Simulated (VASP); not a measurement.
Runs of VASP 6.6.1 on Co. The structure is that of space group Im-3m (No. 229), or close to it. The cells are those of the table. 

```csv
cell,k mesh,gap on the mesh (eV),pressure (GPa)
"a = 2.508 Å, angles 109.5°, 1 atom",18 × 18 × 18,none,-18.6
"a = 2.415 Å, angles 109.5°, 1 atom",18 × 18 × 18,none,-0.5
"a = 2.349 Å, angles 109.5°, 1 atom",18 × 18 × 18,none,(a)
"a = 2.415 Å, angles 109.5°, 1 atom",16 × 16 × 16,none,-0.5
"a = 2.314 Å, angles 109.5°, 1 atom",18 × 18 × 18,none,36.2
```

Alike in all rows: task single point; level RPBE; potentials or basis VASP PAW PBE potentials, release 64 (Co); no spin polarisation; cutoff (eV) 520; smearing fermi-dirac 0.1 eV.

Question: Fill in the values left out.

Answer: (a) 21.0.

Caveats: the PAW data sets were made with another functional, which shifts forces and pressure a little; the run has no spin polarisation.

A gap of «none» marks levels without a gap at the run's occupations.

Cost: 5 timed runs behind this (RPBE single point) needed 15 to 29 s of wall time each (median 17 s), on one MPI rank of Intel Xeon Platinum 8259CL (Skylake/Cascade Lake). Launch command: `mpirun -np 1 vasp_std > vasp.out`. The hosts were shared, so the times are rough.
